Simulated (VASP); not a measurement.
Set up this calculation in VASP 6.6.1, as the native input.

| Property | Result |
| --- | --- |
| Task | single point |
| Functional | PBE |
| Potentials or basis | VASP PAW PBE potentials, release 64 (Mo_sv, W_sv) |
| Cutoff | 500 eV |
| k mesh | 4 × 4 × 6 |
| Occupations | gaussian, width 0.2 eV |
| Spin | no spin polarisation |
| Dipole correction | no |
| Further INCAR settings | ALGO = Normal; EDIFF = 1e-06; NBANDS = 36 |

The structure of Mo3W lies in POSCAR:

```
Mo3W
1.0
    4.4732998242      0.0000000000      0.0000000000
    0.0000000000      4.4732998242      0.0000000000
    0.0000000000      0.0000000000      3.1796938795
Mo W
3 1
Direct
    0.0000000000      0.0000000000      0.5000000000
    0.0000000000      0.5000000000      0.0000000000
    0.5000000000      0.0000000000      0.0000000000
    0.5000000000      0.5000000000      0.5000000000
```

The cell was generated, and may not be a known phase.

The input as run:

INCAR

```
PREC = Accurate
ENCUT = 500
EDIFF = 1E-6
ISMEAR = 0
SIGMA = 0.2
LREAL = False
LASPH = True
NELM = 120
ALGO = Normal
ISIF = 2
LWAVE = False
LCHARG = False
GGA = PE
NBANDS = 36
GGA_COMPAT = False
```

KPOINTS

```
Automatic mesh
0
Gamma
  4 4 6
```

Potentials or basis: VASP PAW PBE potentials, release 64 (Mo_sv, W_sv).

Launch:

```console
$ cat potpaw_PBE.64/Mo_sv/POTCAR potpaw_PBE.64/W_sv/POTCAR > POTCAR
$ mpirun -np 1 vasp_std > vasp.out
```

It gave:

| Item | Value |
| --- | --- |
| Pressure | 0.5 GPa |
| Band gap on the k mesh | zero (bands 28 and 29 overlap by 2.17 eV) |

Caveat: spin-orbit coupling is left out, which moves the levels of the heavy elements.

It took 29 s on 1 thread of Intel Xeon 8481C, with other jobs on the host, peak memory 0.2 GiB.
